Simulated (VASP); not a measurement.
# Fe in VASP: further runs

Fe is run at these levels: PBE; tasks: relaxation of cell and atoms, single point.

All numbers are computed with VASP 6.6.1; they aren't measurements. Logs are shortened: lines on timing, memory, paths and dates and some standing lists are left out, and cuts for length are marked.

### 1 The cell of the first run

It takes space group Pm-3m (No. 221, cubic). Conventional cell: a = 2.283 Å, b = 2.283 Å, c = 2.283 Å, α = 90.00°, β = 90.00°, γ = 90.00°. Within 3.0 Å of Fe (site symmetry m-3m) lie 6 Fe at 2.28 Å.

This isn't the form of Fe at room conditions, which is bcc.

### 2 Relaxation of cell and atoms, PBE, collinear spin, ferromagnetic start

File INCAR:

```
SYSTEM = Fe
PREC = Accurate ; ENCUT = 690
EDIFF = 1E-7 ; ISMEAR = -1
SIGMA = 0.03 ; LREAL = .FALSE.
LASPH = .TRUE. ; NELM = 200
ALGO = Normal ; ISIF = 3
LWAVE = .FALSE. ; LCHARG = .FALSE.
ISPIN = 2 ; MAGMOM = 3
LORBIT = 11 ; LMAXMIX = 4
GGA = PE ; IBRION = 2
NSW = 100 ; EDIFFG = -0.005
GGA_COMPAT = .FALSE. ; NELMIN = 4
```

File KPOINTS:

```
regular mesh
0
G
  18 18 18
  0 0 0
```

File POSCAR:

```
Fe
1.0
    2.2830719560      0.0000000000      0.0000000000
    0.0000000000      2.2830719560      0.0000000000
    0.0000000000      0.0000000000      2.2830719560
Fe
1
Direct
    0.0000000000      0.0000000000      0.0000000000
```

Potentials or basis: VASP PAW PBE potentials, release 64 (Fe_sv).

Run with:

```bash
> cat potpaw_PBE.64/Fe_sv/POTCAR > POTCAR
> mpirun -np 1 vasp_std > vasp.out
```

OUTCAR:

```text
SYSTEM = Fe
   PREC = Accurate
   ENCUT = 690
   EDIFF = 1E-7
   ISMEAR = -1
   LREAL = .FALSE.
   LASPH = .TRUE.
   NELM = 200
   ISIF = 3
   ISPIN = 2
   LORBIT = 11
   GGA = PE
   IBRION = 2
   NSW = 100
   EDIFFG = -0.005
   NELMIN = 4

 ion  position               nearest neighbor table
   1  0.000  0.000  0.000-

  LATTYP: Found a simple cubic cell.
 ALAT       =     2.2830719560

  Lattice vectors:

 A1 = (   2.2830719560,   0.0000000000,   0.0000000000)
 A2 = (   0.0000000000,   2.2830719560,   0.0000000000)
 A3 = (   0.0000000000,   0.0000000000,   2.2830719560)

Analysis of symmetry for initial positions (statically):
=====================================================================
 Subroutine PRICEL returns:
 Original cell was already a primitive cell.

 Routine SETGRP: Setting up the symmetry group for a
 simple cubic supercell.

 Subroutine GETGRP returns: Found 48 space group operations
 (whereof 48 operations were pure point group operations)
 out of a pool of 48 trial point group operations.

The static configuration has the point symmetry O_h .

Analysis of symmetry for dynamics (positions and initial velocities):
=====================================================================
 Subroutine PRICEL returns:
 Original cell was already a primitive cell.

 Routine SETGRP: Setting up the symmetry group for a
 simple cubic supercell.

 Subroutine GETGRP returns: Found 48 space group operations
 (whereof 48 operations were pure point group operations)
 out of a pool of 48 trial point group operations.

The dynamic configuration has the point symmetry O_h .

Analysis of structural, dynamic, and magnetic symmetry:
=====================================================================
 Subroutine PRICEL returns:
 Original cell was already a primitive cell.

 Routine SETGRP: Setting up the symmetry group for a
 simple cubic supercell.

 Subroutine GETGRP returns: Found 48 space group operations
 (whereof 48 operations were pure point group operations)
 out of a pool of 48 trial point group operations.

The overall configuration has the point symmetry O_h .

 Subroutine INISYM returns: Found 48 space group operations
 (whereof 48 operations are pure point group operations),
[... 124 lines left out ...]
   LRPA    =     F    only Hartree local field effects (RPA)
 conjugate gradient relaxation of ions
 spin polarized calculation
  energy-cutoff  :      690.00
  volume of cell :       11.90
 maximum number of plane-waves:       512
 NGX is ok and might be reduce to    20
   NGX =  9   NGY =  9   NGZ =  9

--------------------------------------- Ionic step        1  -------------------------------------------

 number of electron      15.9999965 magnetization       2.2053818

 Free energy of the ion-electron system (eV)
  ---------------------------------------------------
  ext. energy  EPLUGINS =         0.00000000
  ---------------------------------------------------
  free energy    TOTEN  =        -7.50580616 eV

  energy without entropy =       -7.50222097  energy(sigma->0) =       -7.50401357

------------------------ aborting loop because EDIFF is reached ----------------------------------------

  FORCE on cell =-STRESS in cart. coord.  units (eV):
  Direction    XX          YY          ZZ          XY          YZ          ZX
  --------------------------------------------------------------------------------------
  -------------------------------------------------------------------------------------
  Total        1.3021221      1.3021221      1.3021221      0.0000000     -0.0000000      0.0000000
  in kB      175.3087159    175.3087159    175.3087159      0.0000000     -0.0000000      0.0000000
  external PRESSURE =     175.3087159 kB  Pullay stress =       0.0000000 kB
[... 22 lines left out ...]
--------------------------------------- Ionic step        2  -------------------------------------------

 number of electron      15.9999960 magnetization       2.5430045

 E-fermi :   9.0631     XC(G=0): -12.2616

 val. band max:        9.0625064623   @ k =   0.3333   0.2778   0.1111
 cond. band min:       9.0648168428   @ k =   0.3333   0.2778   0.0000
 fundamental gap:      0.0023103805
 Fermi energy:         9.0630552122

 spin component 1

 k-point     1 :       0.0000    0.0000    0.0000
  band No.  band energies     occupation
      1     -79.1484      1.00000
      2     -45.0095      1.00000
      3     -45.0095      1.00000
      4     -45.0095      1.00000
      5       1.5543      1.00000
      6       5.3449      1.00000
      7       5.3449      1.00000
      8       8.3264      1.00000
      9       8.3264      1.00000
     10       8.3264      1.00000
     11      26.7011      0.00000
     12      26.7011      0.00000
[... 868 lines left out ...]
  FREE ENERGIE OF THE ION-ELECTRON SYSTEM (eV)
  ---------------------------------------------------
  free  energy   TOTEN  =        -7.5688241313 eV

  energy  without entropy=       -7.5666852830  energy(sigma->0) =       -7.56775471

[... ionic steps 4 to 14 ...]

--------------------------------------- Ionic step       15  -------------------------------------------

 number of electron      16.0000038 magnetization       2.3436625

------------------------ aborting loop because EDIFF is reached ----------------------------------------
[... 65 lines left out ...]
--------------------------------------- Ionic step       17  -------------------------------------------

 number of electron      16.0000038 magnetization       2.3444937

 Free energy of the ion-electron system (eV)
  ---------------------------------------------------
  ext. energy  EPLUGINS =         0.00000000
  ---------------------------------------------------
  free energy    TOTEN  =        -7.56887339 eV

  energy without entropy =       -7.56678094  energy(sigma->0) =       -7.56782716

 E-fermi :  10.2396     XC(G=0): -12.7575

 val. band max:       10.2151771587   @ k =   0.5000   0.1111   0.0000
 cond. band min:      10.2503774384   @ k =   0.4444   0.2778   0.2222
 fundamental gap:      0.0352002797
 Fermi energy:        10.2396083020

 spin component 1

 k-point     1 :       0.0000    0.0000    0.0000
  band No.  band energies     occupation
      1     -77.9370      1.00000
      2     -43.7409      1.00000
      3     -43.7409      1.00000
      4     -43.7409      1.00000
      5       2.3129      1.00000
      6       6.3018      1.00000
      7       6.3019      1.00000
      8       9.7103      1.00000
      9       9.7103      1.00000
     10       9.7103      1.00000
     11      28.9352      0.00000
     12      28.9352      0.00000
[... 833 lines left out ...]
  FREE ENERGIE OF THE ION-ELECTRON SYSTEM (eV)
  ---------------------------------------------------
  free  energy   TOTEN  =        -7.5688733921 eV

  energy  without entropy=       -7.5667809374  energy(sigma->0) =       -7.56782716

 reached required accuracy - stopping structural energy minimisation

 total charge

# of ion       s       p       d       tot
------------------------------------------
    1        2.197   6.012   5.582  13.791

 magnetization (x)

# of ion       s       p       d       tot
------------------------------------------
    1        0.005   0.002   2.271   2.278
```

CONTCAR:

```text
Fe
   1.00000000000000
     2.3568791864311911    0.0000000000000000   -0.0000000000000000
    -0.0000000000000000    2.3568791864311911    0.0000000000000000
    -0.0000000000000000   -0.0000000000000000    2.3568791864311911
  Fe
     1
Direct
     0.0000000000000000    1.0000000000000000    0.0000000000000000

  0.00000000E+00  0.00000000E+00  0.00000000E+00
```

Wall time 5.3 min (1 thread of Intel Xeon Platinum 8559C (Emerald Rapids), shared host); peak memory 0.22 GiB.

Results:

| Property | Result |
| --- | --- |
| Free energy | -7.5689 eV |
| Relaxed volume | 13.09 Å³/atom |
| Relaxed cell | a = 2.357 Å, b = 2.357 Å, c = 2.357 Å, α = 90.00°, β = 90.00°, γ = 90.00° |
| Space group after relaxing (to 0.1 Å) | Pm-3m (No. 221) |
| Energy gained by relaxing | 63.1 meV/atom |
| Ionic steps | 17 |
| Pressure after relaxing | 0.0 GPa |
| Net moment | 2.34 μB per cell |
| Site moments | Fe +2.28 μB |
| Valence electrons inside the program's atomic spheres | Fe 13.79 |

The path:
| step | energy change (eV) | largest force (eV/Å) | pressure (GPa) | volume (Å³) |
| --- | --- | --- | --- | --- |
| 1 | 0.0000 | 0.0000 | 17.53 | 11.90 |
| 2 | -0.0216 | 0.0000 | -9.85 | 14.29 |
| 3 | -0.0630 | 0.0000 | -0.41 | 13.13 |
| 4 | -0.0631 | 0.0000 | -0.08 | 13.10 |
| 5 | -0.0631 | 0.0000 | 0.23 | 13.07 |
| 6 | -0.0631 | 0.0000 | 0.25 | 13.07 |
| 7 | -0.0631 | 0.0000 | 0.22 | 13.07 |
| 8 | -0.0631 | 0.0000 | 0.24 | 13.07 |
| 9 | -0.0631 | 0.0000 | 0.24 | 13.07 |
| 10 | -0.0631 | 0.0000 | 0.24 | 13.08 |
| 11 | -0.0631 | 0.0000 | 0.24 | 13.08 |
| 12 | -0.0631 | 0.0000 | 0.23 | 13.08 |
| 13 | -0.0631 | 0.0000 | 0.22 | 13.08 |
| 14 | -0.0631 | 0.0000 | 0.20 | 13.08 |
| 15 | -0.0631 | 0.0000 | 0.19 | 13.08 |
| 16 | -0.0631 | 0.0000 | 0.14 | 13.08 |
| 17 | -0.0631 | 0.0000 | 0.04 | 13.09 |

Final structure:
```cif
data_structure
_symmetry_space_group_name_H-M 'P 1'
_symmetry_Int_Tables_number 1
_cell_length_a 2.3569
_cell_length_b 2.3569
_cell_length_c 2.3569
_cell_angle_alpha 90.000
_cell_angle_beta 90.000
_cell_angle_gamma 90.000
_cell_volume 13.09
loop_
_atom_site_label
_atom_site_type_symbol
_atom_site_fract_x
_atom_site_fract_y
_atom_site_fract_z
_atom_site_occupancy
Fe1 Fe 0.00000 0.00000 0.00000 1
```

Levels at points of the mesh, in eV from the Fermi level:
Spin up:
```tsv
k point	band 7	band 8	band 9	band 10	band 11	band 12
(0.00, 0.00, 0.00)	-3.94	-0.53	-0.53	-0.53	18.70	18.70
(0.50, 0.00, 0.00)	-1.78	-1.78	-1.22	-0.42	4.30	22.46
(0.50, 0.50, 0.00)	-1.53	-1.53	0.90	5.02	5.02	11.07
(0.50, 0.50, 0.50)	-3.98	0.97	0.97	11.80	11.80	11.80
```
Spin down:
```
           k point  band 5  band 6  band 7  band 8  band 9  band 10
(0.00, 0.00, 0.00)   -7.65   -2.51   -2.51    2.50    2.50     2.50
(0.50, 0.00, 0.00)   -3.10   -1.91   -1.10    1.02    1.02     2.63
(0.50, 0.50, 0.00)   -3.18   -1.50    1.34    1.34    2.80     5.37
(0.50, 0.50, 0.50)   -1.76   -1.76   -1.76    2.88    2.88    12.19
```

### 3 Single point, PBE, collinear spin, ferromagnetic start

This run uses another cell than the first one, of 13.28 Å³/atom.

File INCAR:

```
SYSTEM = Fe
ALGO = Normal
EDIFF = 1E-7
ENCUT = 520
GGA = PE
ISIF = 2
ISMEAR = -1
ISPIN = 2
LASPH = .True.
LCHARG = .True.
LELF = .True.
LMAXMIX = 4
LORBIT = 11
LREAL = .False.
LVHAR = .True.
LWAVE = .False.
MAGMOM = 3
NBANDS = 14
NELM = 150
PREC = Accurate
SIGMA = 0.03
```

File KPOINTS:

```
k-points
0
Gamma
  5 5 5
  0 0 0
```

File POSCAR:

```
Fe
1.0
    2.3678415350      0.0000000000      0.0000000000
    0.0000000000      2.3678415350      0.0000000000
    0.0000000000      0.0000000000      2.3678415350
Fe
1
Direct
    0.0000000000      0.0000000000      0.0000000000
```

Potentials or basis: VASP PAW PBE potentials, release 64 (Fe).

Run with:

```bash
> cat potpaw_PBE.64/Fe/POTCAR > POTCAR
> mpirun -np 1 vasp_std > vasp.out
```

Wall time 5 s (1 thread of AMD EPYC 7R13 (Zen 3), shared host); peak memory 0.09 GiB.

Results (log left out):

```yaml
Free_energy: -7.4749 eV
Pressure: -9.7 GPa
Net_moment: 1.70 μB per cell
Site_moments: Fe +1.72 μB
Valence_electrons_inside_the_program's_atomic_spheres: Fe 7.18
```

Levels at points of the mesh, in eV from the Fermi level:
Spin up:
```
           k point  band 3  band 4  band 5  band 6  band 7  band 8
(0.00, 0.00, 0.00)   -3.52   -0.27   -0.27   -0.27   18.87   18.87
```
Spin down:
```csv
k point,band 1,band 2,band 3,band 4,band 5,band 6,band 7
"(0.00, 0.00, 0.00)",-7.57,-2.71,-2.71,2.20,2.20,2.20,19.26
```

Caveat: the k points lie up to 0.53 Å⁻¹ apart.

### 4 Single point, PBE, collinear spin, ferromagnetic start

This run uses another cell than the first one, of 13.28 Å³/atom.

File INCAR:

```
SYSTEM = Fe
PREC = Accurate
ENCUT = 520
EDIFF = 1E-7
ISMEAR = -1
SIGMA = 0.03
LREAL = .FALSE.
LASPH = .TRUE.
NELM = 150
ALGO = Normal
ISIF = 2
LWAVE = .FALSE.
LCHARG = .TRUE.
ISPIN = 2
MAGMOM = 3
LORBIT = 11
LMAXMIX = 4
GGA = PE
LELF = .TRUE.
LVHAR = .TRUE.
NBANDS = 14
```

File KPOINTS:

```
Automatic mesh
0
G
  14 14 14
  0 0 0
```

POSCAR is that of step 3.

Run with:

```bash
> cat potpaw_PBE.64/Fe/POTCAR > POTCAR
> mpirun -np 1 vasp_std > vasp.out
```

Wall time 32 s (1 thread of AMD EPYC 7R13 (Zen 3), shared host); peak memory 0.12 GiB.

It converged, with:

| Item | Value |
| --- | --- |
| Free energy | -7.4866 eV |
| Pressure | 0.5 GPa |
| Net moment | 2.45 μB per cell |
| Site moments | Fe +2.44 μB |
| Valence electrons inside the program's atomic spheres | Fe 7.18 |

Levels at points of the mesh, in eV from the Fermi level:
Spin up:
```
           k point  band 2  band 3  band 4  band 5  band 6  band 7  band 8  band 9
(0.00, 0.00, 0.00)   -3.98   -3.98   -0.61   -0.61   -0.61   18.65   18.65   18.65
(0.50, 0.00, 0.00)   -3.48   -1.82   -1.82   -1.17   -0.50    4.12   22.72   25.59
(0.50, 0.50, 0.00)   -3.02   -1.58   -1.58    0.72    4.99    4.99   10.95   11.85
(0.50, 0.50, 0.50)   -3.96   -3.96    0.79    0.79   11.68   11.68   11.68   12.65
```
Spin down:
```csv
k point,band 1,band 2,band 3,band 4,band 5,band 6,band 7,band 8
"(0.00, 0.00, 0.00)",-7.55,-2.39,-2.39,2.45,2.45,2.45,19.28,19.28
"(0.50, 0.00, 0.00)",-3.02,-1.80,-1.03,1.00,1.00,2.57,5.65,22.63
"(0.50, 0.50, 0.00)",-3.10,-1.41,1.31,1.31,2.80,5.38,5.38,11.93
"(0.50, 0.50, 0.50)",-1.70,-1.70,-1.70,2.88,2.88,12.26,12.35,12.35
```

(Continued in part 2 of 2.)
